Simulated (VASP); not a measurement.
Set up this calculation in VASP 6.6.1, as the native input.

* Task: single point
* Functional: PBEsol
* Potentials or basis: VASP PAW PBE potentials, release 64 (Bi_d, S)
* Cutoff: 500 eV
* k mesh: 10 × 10 × 10
* Occupations: gaussian, width 0.05 eV
* Spin: no spin polarisation
* Dipole correction: no
* Further INCAR settings: ALGO = Normal; EDIFF = 1e-06; NBANDS = 18

The structure of BiS lies in POSCAR:

```
BiS
1.0
    0.0000000000      2.8903803772      2.8903803772
    2.8903803772      0.0000000000      2.8903803772
    2.8903803772      2.8903803772      0.0000000000
Bi S
1 1
Direct
    0.5000000000      0.5000000000      0.5000000000
    0.0000000000      0.0000000000      0.0000000000
```

The input as run:

INCAR

```
SYSTEM = BiS
ALGO = Normal
EDIFF = 1E-6
ENCUT = 500
GGA = PS
GGA_COMPAT = .False.
ISIF = 2
ISMEAR = 0
LASPH = .True.
LCHARG = .False.
LREAL = .False.
LWAVE = .False.
NBANDS = 18
NELM = 120
PREC = Accurate
SIGMA = 0.05
```

KPOINTS

```
k-points
0
Gamma
  10 10 10
  0 0 0
```

Potentials or basis: VASP PAW PBE potentials, release 64 (Bi_d, S).

The run is started by

```bash
$ cat potpaw_PBE.64/Bi_d/POTCAR potpaw_PBE.64/S/POTCAR > POTCAR
$ mpirun -np 1 vasp_std > vasp.out
```

It gave:

```
Pressure               : 2.9 GPa
Band gap on the k mesh : zero (an odd number of electrons rules out a gap without spin polarisation)
```

Caveat: the PAW data sets were made with another functional, which shifts forces and pressure a little; spin-orbit coupling is left out, which moves the levels of the heavy elements; an odd number of electrons without spin polarisation forces a metal; a magnetic or distorted state may lie lower.

Wall time 20 s on 1 thread of Intel(R) Xeon(R) Processor (Emerald Rapids), on a shared host, peak memory 0.19 GiB.
